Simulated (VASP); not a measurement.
**SiGe3: single point with PBEsol**

The system is SiGe3.

```
CELL_PARAMETERS angstrom
2.71639 2.71639 0.00000
-2.71639 2.71639 0.00000
0.00000 0.00000 5.75147
ATOMIC_POSITIONS crystal
Si 0.99908 0.99779 0.00213
Ge 0.50831 0.00076 0.23397
Ge 0.00337 0.49584 0.74088
Ge 0.51032 0.49521 0.49145
```

```yaml
Program: VASP 6.6.1
Task: single point
Functional: PBEsol
Potentials_or_basis: VASP PAW PBE potentials, release 64 (Si, Ge_d)
Cutoff: 410 eV
k_mesh: 2 × 2 × 2, shifted
Occupations: fermi-dirac, width 0.05 eV
Spin: no spin polarisation
Dipole_correction: no
Further_INCAR_settings: ALGO = Normal; EDIFF = 1e-06; NBANDS = 31
```

```yaml
Pressure: 0.0 GPa
Largest_force: 1.387 eV/Å
Band_gap_on_the_k_mesh: 3.71 eV
```

Forces on the atoms (eV/Å):
```
Si   0.335  0.283 -1.316
Ge  -0.152 -0.429  0.679
Ge   0.137  0.193  0.838
Ge  -0.320 -0.047 -0.201
```

Stress tensor (GPa, compression positive):
```
-0.15  2.35 -0.38
 2.35 -0.16  0.03
-0.38  0.03  0.18
```

Levels at points of the mesh, in eV from the valence-band top:
| k point | band 21 | band 22 | band 23 | band 24 | band 25 | band 26 |
| --- | --- | --- | --- | --- | --- | --- |
| (0.25, 0.25, 0.25) | -1.37 | -1.18 | -0.02 | 3.73 | 4.32 | 4.70 |

Run time: 13 s on 1 thread of Intel(R) Xeon(R) Processor (Emerald Rapids), with other jobs on the host, peak memory 0.17 GiB.

Caveat: the k points lie up to 0.82 Å⁻¹ apart; an empty level that is flat over the whole mesh can mark a ghost state of the potentials, or a narrow d or f band; the PAW data sets were made with another functional, which shifts forces and pressure a little; a shifted mesh leaves out Γ, where band edges can lie. A k mesh can miss the band edges.
